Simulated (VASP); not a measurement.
Set up this calculation in VASP 6.6.1, as the native input.

```
Task                   : single point
Functional             : PBEsol
Potentials or basis    : VASP PAW PBE potentials, release 64 (Al, Cl)
Cutoff                 : 520 eV
k mesh                 : 2 × 4 × 1
Occupations            : gaussian, width 0.05 eV
Spin                   : no spin polarisation
Dipole correction      : no
Further INCAR settings : LREAL = Auto; ALGO = Normal; EDIFF = 1e-06; NBANDS = 46
```

The structure of Al18Cl lies in POSCAR:

```
Al18Cl
1.0
   12.1500000000      0.0000000000      0.0000000000
    0.0000000000      5.7275650000      0.0000000000
    0.0000000000      0.0000000000     15.8637820000
Al Cl
18 1
Direct
    0.0000000000      0.0000000000      0.0630367000
    0.3333333000      0.0000000000      0.0630367000
    0.6666667000      0.0000000000      0.0630367000
    0.0000000000      0.5000000000      0.0630367000
    0.3333333000      0.5000000000      0.0630367000
    0.6666667000      0.5000000000      0.0630367000
    0.1668203352      0.2495612029      0.1531382214
    0.5005533775      0.2492715848      0.1535897075
    0.8330538749      0.2494565042      0.1528146447
    0.1668782510      0.7496748249      0.1545913067
    0.5032886311      0.7502737584      0.1535271552
    0.8300494441      0.7502674742      0.1524811009
   -0.0021361041     -0.0030730925      0.2423617993
    0.3352960500     -0.0026267835      0.2428789812
    0.6673836514      0.0164236347      0.2443759425
   -0.0022946133      0.5018218098      0.2423299700
    0.3354335277      0.5012373552      0.2427783347
    0.6672816381      0.4820488733      0.2448996798
    0.6667018126      0.7486484518      0.3604510387
```

These files were run (other wordings do the same):

INCAR

```
SYSTEM = Al18Cl
  ALGO = Normal
  EDIFF = 1E-6
  ENCUT = 520
  GGA = PS
  ISIF = 2
  ISMEAR = 0
  LASPH = .True.
  LCHARG = .True.
  LELF = .True.
  LREAL = Auto
  LVHAR = .True.
  LWAVE = .False.
  NBANDS = 46
  NELM = 60
  PREC = Accurate
  SIGMA = 0.05
```

KPOINTS

```
k-points
0
Gamma
  2 4 1
  0 0 0
```

Potentials or basis: VASP PAW PBE potentials, release 64 (Al, Cl).

Command:

```console
$ cat potpaw_PBE.64/Al/POTCAR potpaw_PBE.64/Cl/POTCAR > POTCAR
$ mpirun -np 1 vasp_std > vasp.out
```

Results of the run:

The largest force is 0.383 eV/Å and the band gap on the k mesh is zero (an odd number of electrons rules out a gap without spin polarisation).

Caveat: there is no dipole correction, which matters where the two faces differ; the PAW data sets were made with another functional, which shifts forces and pressure a little.

It took 16 min on 1 thread of Intel(R) Xeon(R) Platinum 8488C (Sapphire Rapids), on a shared host, peak memory 1 GiB.
